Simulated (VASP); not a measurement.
# MoS2 in VASP: further runs

Aim: see how the results for MoS2 move with the level of theory and the settings. Levels: PBE, LDA. Tasks: single point.

All numbers are computed with VASP 6.6.1; they aren't measurements. Logs are shortened: lines on timing, memory, paths and dates and some standing lists are left out, and cuts for length are marked.

### Step 1. The cell of the first run

The cell holds a slab with vacuum, 3 atoms: a = 3.217 Å, b = 3.217 Å, c = 30.051 Å, α = 90.00°, β = 90.00°, γ = 60.00°.

### Step 2. Single point, PBE

INCAR

```
SYSTEM = MoS2
PREC = Accurate
ENCUT = 400
EDIFF = 1E-6
ISMEAR = 0
SIGMA = 0.02
LREAL = .False.
LASPH = .True.
NELM = 120
ALGO = Normal
ISIF = 2
LWAVE = .False.
LCHARG = .False.
LDIPOL = .True.
IDIPOL = 3
DIPOL = 0.5 0.5 0.437
GGA = PE
NBANDS = 20
GGA_COMPAT = .False.
NELMDL = -8
```

KPOINTS

```
Automatic mesh
0
Gamma
  12 12 1
  0 0 0
```

POSCAR

```
MoS2
1.0
    3.2166423998      0.0000000000      0.0000000000
    1.6083211999      2.7856940331      0.0000000000
    0.0000000000      0.0000000000     30.0508795867
S Mo
2 1
Direct
    0.6666666667      0.6666666667      0.3851182236
    0.6666666667      0.6666666667      0.4884299499
    0.3333333333      0.3333333333      0.4367740867
```

Potentials or basis: VASP PAW PBE potentials, release 64 (S, Mo_sv).

Command:

```
> cat potpaw_PBE.64/S/POTCAR potpaw_PBE.64/Mo_sv/POTCAR > POTCAR
> mpirun -np 1 vasp_std > vasp.out
```

OUTCAR:

```text
SYSTEM = MoS2
   PREC = Accurate
   ENCUT = 400
   EDIFF = 1E-6
   ISMEAR = 0
   LREAL = .False.
   LASPH = .True.
   NELM = 120
   ISIF = 2
   GGA = PE
   NELMDL = -8

 ion  position               nearest neighbor table
   1  0.667  0.667  0.385-   3 2.42   3 2.42   3 2.42
   2  0.667  0.667  0.488-   3 2.42   3 2.42   3 2.42
   3  0.333  0.333  0.437-   1 2.42   1 2.42   1 2.42   2 2.42   2 2.42   2 2.42

  LATTYP: Found a hexagonal cell.
 ALAT       =     3.2166423998
 C/A-ratio  =     9.3423128380

  Lattice vectors:

 A1 = (  -1.6083211999,  -2.7856940331,   0.0000000000)
 A2 = (   3.2166423998,   0.0000000000,   0.0000000000)
 A3 = (   0.0000000000,   0.0000000000,  30.0508795867)

Analysis of symmetry for initial positions (statically):
=====================================================================
 Subroutine PRICEL returns:
 Original cell was already a primitive cell.

 Routine SETGRP: Setting up the symmetry group for a
 hexagonal supercell.

 Subroutine GETGRP returns: Found 12 space group operations
 (whereof  6 operations were pure point group operations)
 out of a pool of 24 trial point group operations.

The static configuration has the point symmetry C_3v.
 The point group associated with its full space group is D_3h.

Analysis of symmetry for dynamics (positions and initial velocities):
=====================================================================
 Subroutine PRICEL returns:
 Original cell was already a primitive cell.

 Routine SETGRP: Setting up the symmetry group for a
 hexagonal supercell.

 Subroutine GETGRP returns: Found 12 space group operations
 (whereof  6 operations were pure point group operations)
 out of a pool of 24 trial point group operations.

The dynamic configuration has the point symmetry C_3v.
 The point group associated with its full space group is D_3h.

 Subroutine INISYM returns: Found 12 space group operations
 (whereof  6 operations are pure point group operations),
 and found     1 'primitive' translations

----------------------------------------------------------------------------------------

                                     Primitive cell

  volume of cell :     269.2734

  direct lattice vectors                    reciprocal lattice vectors
     3.216642400  0.000000000  0.000000000     0.310883174 -0.179488484  0.000000000
     1.608321200  2.785694033  0.000000000     0.000000000  0.358976969  0.000000000
     0.000000000  0.000000000 30.050879587     0.000000000  0.000000000  0.033276896

  length of vectors
     3.216642400  3.216642400 30.050879587     0.358976969  0.358976969  0.033276896

  position of ions in fractional coordinates (direct lattice)
     0.666666667  0.666666667  0.385118224
     0.666666667  0.666666667  0.488429950
     0.333333333  0.333333333  0.436774087

  ion indices of the primitive-cell ions
   primitive index   ion index
                 1           1
                 2           2
                 3           3

----------------------------------------------------------------------------------------

 KPOINTS: Automatic mesh

Automatic generation of k-mesh.
 Grid dimensions read from file:
 generate k-points for:   12   12    1

 Generating k-lattice:

  Cartesian coordinates                     Fractional coordinates (reciprocal lattice)
     0.025906931 -0.014957374  0.000000000     0.083333333  0.000000000  0.000000000
     0.000000000  0.029914747  0.000000000     0.000000000  0.083333333  0.000000000
     0.000000000  0.000000000  0.033276896     0.000000000  0.000000000  1.000000000

  Length of vectors
     0.029914747  0.029914747  0.033276896

  Shift w.r.t. Gamma in fractional coordinates (k-lattice)
     0.000000000  0.000000000  0.000000000

 Subroutine IBZKPT returns following result:
 ===========================================

 Found     19 irreducible k-points:

 Following reciprocal coordinates:
            Coordinates               Weight
  0.000000  0.000000  0.000000      1.000000
  0.083333  0.000000  0.000000      6.000000
  0.166667 -0.000000  0.000000      6.000000
  0.250000 -0.000000  0.000000      6.000000
  0.333333 -0.000000  0.000000      6.000000
  0.416667 -0.000000  0.000000      6.000000
[... 11 lines left out ...]
 -0.416667  0.250000  0.000000     12.000000
 -0.333333  0.333333  0.000000      2.000000
   k-points           NKPTS =     19   k-points in BZ     NKDIM =     19   number of bands    NBANDS=     20
   number of dos      NEDOS =    301   number of ions     NIONS =      3
   total plane-waves  NPLWV = 112896
   dimension x,y,z NGX =    24 NGY =   24 NGZ =  196
   dimension x,y,z NGXF=    48 NGYF=   48 NGZF=  392
   ions per type =               2   1
   NGX,Y,Z   is equivalent  to a cutoff of  12.40, 12.40, 10.84 a.u.
   NGXF,Y,Z  is equivalent  to a cutoff of  24.81, 24.81, 21.69 a.u.
 SYSTEM =  MoS2
   PREC   = accura    normal or accurate (medium, high low for compatibility)
   ISTART =      0    job   : 0-new  1-cont  2-samecut
   ICHARG =      2    charge: 1-file 2-atom 10-const
   ISPIN  =      1    spin polarized calculation?
   LNONCOLLINEAR =      F non collinear calculations
   LSORBIT =      F    spin-orbit coupling
   LASPH  =      T    aspherical Exc in radial PAW
   ENCUT  =  400.0 eV  29.40 Ry    5.42 a.u.   5.25  5.25 49.01*2*pi/ulx,y,z
   NELM   =    120;   NELMIN=  2; NELMDL= -8     # of ELM steps
   EDIFF  = 0.1E-05   stopping-criterion for ELM
   LREAL  =      F    real-space projection
   EDIFFG = 0.1E-04   stopping-criterion for IOM
   NSW    =      0    number of steps for IOM
   IBRION =     -1    ionic relax: 0-MD 1-quasi-New 2-CG
   NFREE  =      0    steps in history (QN), initial steepest desc. (CG)
   ISIF   =      2    stress and relaxation
   ISYM   =      2    0-nonsym 1-usesym 2-fastsym
   POTIM  = 0.5000    time-step for ionic-motion
   TEBEG  =    0.0;   TEEND  =   0.0 temperature during run
   PSTRESS=    0.0 pullay stress
   NELECT =      26.0000    total number of electrons
   NUPDOWN=      -1.0000    fix difference up-down
   EMIN   =  10.00;   EMAX   =-10.00  energy-range for DOS
   EFERMI =   0.00;   METHOD = LEGACY
   ISMEAR =     0;   SIGMA  =   0.02  broadening in eV -4-tet -1-fermi 0-gaus
   EFERMI_NEDOS =   21; number of points for ismear=-14 and -15
   IALGO  =     38    algorithm
   IMIX   =      4    mixing-type and parameters
     AMIX     =   0.40;   BMIX     =  1.00
     AMIX_MAG =   1.60;   BMIX_MAG =  1.00
  volume/ion in A,a.u.               =      89.76       605.72
  Fermi-wavevector in a.u.,A,eV,Ry     =   0.751049  1.419276  7.674697  0.564074
  Thomas-Fermi vector in A             =   1.847940
   LORBIT       =      0    0 simple, 1 ext, 2 COOP (PROOUT), +10 PAW based schemes
   GGA     = PE    functional components
   LHFCALC =     F    Hartree Fock is set to
   AEXX    =    0.0000 exact exchange contribution
   IVDW    =     0    specifies the selected vdW correction
   LEPSILON=     F    determine dielectric tensor
   LRPA    =     F    only Hartree local field effects (RPA)
 non-spin polarized calculation
 Gauss-broadening in eV      SIGMA  =   0.02
  energy-cutoff  :      400.00
  volume of cell :      269.27
 maximum number of plane-waves:      4929
 NGX is ok and might be reduce to    24

 dipolmoment           0.000000      0.000000     -0.000001 electrons x Angstroem

 number of electron      26.0000002 magnetization

 dipolmoment           0.000000      0.000000      0.000002 electrons x Angstroem

 Free energy of the ion-electron system (eV)
  ---------------------------------------------------
  ext. energy  EPLUGINS =         0.00000000
  ---------------------------------------------------
  free energy    TOTEN  =       -21.84058431 eV

  energy without entropy =      -21.84058431  energy(sigma->0) =      -21.84058431

 E-fermi :  -3.1461     XC(G=0):  -2.5489

 val. band max:       -3.3026080199   @ k =   0.0000   0.0000   0.0000
 cond. band min:      -1.8690934247   @ k =  -0.3333   0.3333   0.0000
 fundamental gap:      1.4335145952
 Fermi energy:        -3.1460575168

 k-point     1 :       0.0000    0.0000    0.0000
  band No.  band energies     occupation
      1     -64.2999      2.00000
      2     -38.4206      2.00000
      3     -38.2539      2.00000
      4     -38.2539      2.00000
      5     -17.3889      2.00000
      6     -16.0771      2.00000
[... 12 lines left out ...]
     19       2.2003      0.00000
     20       2.5510      0.00000

 k-point     2 :       0.0833    0.0000    0.0000
  band No.  band energies     occupation
      1     -64.2977      2.00000
      2     -38.4161      2.00000
      3     -38.2771      2.00000
      4     -38.2593      2.00000
      5     -17.2911      2.00000
      6     -16.0380      2.00000
[... 12 lines left out ...]
     19       2.3333      0.00000
     20       2.7114      0.00000

 k-point     3 :       0.1667   -0.0000    0.0000
  band No.  band energies     occupation
      1     -64.2918      2.00000
      2     -38.4040      2.00000
      3     -38.3392      2.00000
      4     -38.2737      2.00000
      5     -17.0134      2.00000
      6     -15.9271      2.00000
[... 12 lines left out ...]
     19       2.7208      0.00000
     20       3.1226      0.00000

 k-point     4 :       0.2500   -0.0000    0.0000
  band No.  band energies     occupation
      1     -64.2837      2.00000
      2     -38.4230      2.00000
      3     -38.3876      2.00000
      4     -38.2932      2.00000
      5     -16.6041      2.00000
      6     -15.7647      2.00000
[... 12 lines left out ...]
     19       3.3312      0.00000
     20       3.7833      0.00000

 k-point     5 :       0.3333   -0.0000    0.0000
  band No.  band energies     occupation
      1     -64.2755      2.00000
      2     -38.5058      2.00000
      3     -38.3709      2.00000
      4     -38.3125      2.00000
      5     -16.1483      2.00000
      6     -15.5873      2.00000
[... 12 lines left out ...]
     19       4.0515      0.00000
     20       4.4367      0.00000

 k-point     6 :       0.4167   -0.0000    0.0000
  band No.  band energies     occupation
      1     -64.2696      2.00000
      2     -38.5657      2.00000
      3     -38.3587      2.00000
      4     -38.3267      2.00000
      5     -15.7730      2.00000
      6     -15.4456      2.00000
[... 12 lines left out ...]
     19       4.4376      0.00000
     20       4.5232      0.00000

 k-point     7 :       0.5000   -0.0000    0.0000
  band No.  band energies     occupation
      1     -64.2674      2.00000
      2     -38.5874      2.00000
      3     -38.3541      2.00000
      4     -38.3319      2.00000
      5     -15.6239      2.00000
      6     -15.3908      2.00000
[... 12 lines left out ...]
     19       4.5217      0.00000
     20       4.8081      0.00000
[... 162 lines left out ...]
 k-point    15 :       0.5000    0.1667    0.0000
  band No.  band energies     occupation
      1     -64.2674      2.00000
      2     -38.5459      2.00000
      3     -38.3747      2.00000
      4     -38.3542      2.00000
      5     -15.6424      2.00000
      6     -15.3758      2.00000
[... 12 lines left out ...]
     19       5.1662      0.00000
     20       5.2128      0.00000

 k-point    16 :      -0.4167    0.1667    0.0000
  band No.  band energies     occupation
      1     -64.2655      2.00000
      2     -38.5603      2.00000
      3     -38.3837      2.00000
      4     -38.3504      2.00000
      5     -15.5124      2.00000
      6     -15.3237      2.00000
[... 12 lines left out ...]
     19       5.6528      0.00000
     20       5.7373      0.00000

 k-point    17 :       0.5000    0.2500    0.0000
  band No.  band energies     occupation
      1     -64.2674      2.00000
      2     -38.5262      2.00000
      3     -38.3946      2.00000
      4     -38.3542      2.00000
      5     -15.6485      2.00000
      6     -15.3708      2.00000
[... 12 lines left out ...]
     19       4.9003      0.00000
     20       5.2120      0.00000

 k-point    18 :      -0.4167    0.2500    0.0000
  band No.  band energies     occupation
      1     -64.2644      2.00000
      2     -38.5304      2.00000
      3     -38.4278      2.00000
      4     -38.3481      2.00000
      5     -15.4479      2.00000
      6     -15.2830      2.00000
[... 12 lines left out ...]
     19       4.7753      0.00000
     20       5.8707      0.00000

 k-point    19 :      -0.3333    0.3333    0.0000
  band No.  band energies     occupation
      1     -64.2633      2.00000
      2     -38.5059      2.00000
      3     -38.4664      2.00000
      4     -38.3460      2.00000
      5     -15.3758      2.00000
      6     -15.2464      2.00000
[... 12 lines left out ...]
     19       4.2319      0.00000
     20       6.1877      0.00000

------------------------ aborting loop because EDIFF is reached ----------------------------------------

 vacuum level on the upper side and lower side of the slab       (xc-potential included)        -0.008        -0.008

  FORCE on cell =-STRESS in cart. coord.  units (eV):
  Direction    XX          YY          ZZ          XY          YZ          ZX
  --------------------------------------------------------------------------------------
  -------------------------------------------------------------------------------------
  Total       -1.0121373     -1.0121373     -0.1477213      0.0000000      0.0000000      0.0000000
  in kB       -6.0222202     -6.0222202     -0.8789422      0.0000000      0.0000000      0.0000000
  external PRESSURE =      -4.3077942 kB  Pullay stress =       0.0000000 kB

 VOLUME and BASIS-vectors are now :
 -----------------------------------------------------------------------------
  energy-cutoff  :      400.00
  volume of cell :      269.27
      direct lattice vectors                 reciprocal lattice vectors
     3.216642400  0.000000000  0.000000000     0.310883174 -0.179488484  0.000000000
     1.608321200  2.785694033  0.000000000     0.000000000  0.358976969  0.000000000
     0.000000000  0.000000000 30.050879587     0.000000000  0.000000000  0.033276896

 POSITION                                       TOTAL-FORCE (eV/Angst)
 -----------------------------------------------------------------------------------
      3.21664      1.85713     11.57314         0.000000      0.000000      0.007883
      3.21664      1.85713     14.67775         0.000000      0.000000     -0.007883
      1.60832      0.92856     13.12545        -0.000000     -0.000000     -0.000000
 -----------------------------------------------------------------------------------
    total drift:                                0.000000      0.000000      0.000041

  FREE ENERGIE OF THE ION-ELECTRON SYSTEM (eV)
  ---------------------------------------------------
  free  energy   TOTEN  =       -21.8405843127 eV

  energy  without entropy=      -21.8405843127  energy(sigma->0) =      -21.84058431

 vacuum level on the upper side and lower side of the slab         2.538         2.538
```

Run time: 2.9 min. Hardware: 1 thread of Intel Xeon (Emerald Rapids), shared host; peak memory 0.32 GiB.

What came out:

```yaml
Free_energy: -21.8406 eV
Largest_force: 0.008 eV/Å
Band_gap_on_the_k_mesh: 1.43 eV (least direct gap 1.57 eV)
```

Forces in eV/Å, atoms in the order of the input:
```
S    0.000  0.000  0.008
S    0.000  0.000 -0.008
Mo   0.000  0.000  0.000
```

### Step 3. Single point, LDA

This run uses another cell than the first one.

INCAR

```
SYSTEM = MoS2
ALGO     = Normal         ! electronic algorithm
DIPOL    = 0.5 0.5 0.437
EDIFF    = 1E-6           ! SCF threshold, eV
ENCUT    = 400            ! plane-wave cutoff, eV
GGA_COMPAT= .FALSE.      
IDIPOL   = 3            
ISIF     = 2              ! what is computed and relaxed
ISMEAR   = 0              ! smearing method
LASPH    = .TRUE.         ! aspherical terms in the spheres
LCHARG   = .FALSE.        ! write CHGCAR
LDIPOL   = .TRUE.       
LREAL    = .FALSE.        ! projectors in reciprocal space
LWAVE    = .FALSE.        ! write WAVECAR
NBANDS   = 20             ! bands
NELM     = 120            ! most SCF steps
NELMDL   = -8           
PREC     = Accurate       ! precision mode
SIGMA    = 0.02           ! smearing width, eV
```

KPOINTS

```
k-points
0
G
  12 12 1
  0 0 0
```

POSCAR

```
MoS2
1.0
    3.1200802189     -0.0000000003      0.0000000000
    1.5600401097      2.7020687313      0.0000000000
    0.0000000000      0.0000000000     30.0508795867
S Mo
2 1
Direct
    0.6666666667      0.6666666667      0.3851016404
    0.6666666667      0.6666666667      0.4884465331
    0.3333333333      0.3333333333      0.4367740867
```

Potentials or basis: VASP PAW LDA potentials, release 64 (S, Mo_sv).

Command:

```
> cat potpaw_LDA.64/S/POTCAR potpaw_LDA.64/Mo_sv/POTCAR > POTCAR
> mpirun -np 1 vasp_std > vasp.out
```

Wall time 2 min (1 thread of Intel Xeon 8481C, shared host); peak memory 0.24 GiB.

It converged, with:

```
Free energy            : -24.3651 eV
Largest force          : 0.016 eV/Å
Band gap on the k mesh : 1.87 eV
```

Forces in eV/Å, atoms in the order of the input:
```
S    0.000  0.000 -0.016
S    0.000  0.000  0.016
Mo   0.000  0.000  0.000
```

Levels at points of the mesh, in eV from the valence-band top:
```csv
k point,band 11,band 12,band 13,band 14,band 15,band 16
"(0.00, 0.00, 0.00)",-1.45,-1.45,-0.11,2.96,2.96,3.25
"(0.50, 0.00, 0.00)",-1.92,-0.83,-0.63,2.48,2.98,3.99
```

(Part 1 of 2 ends here.)
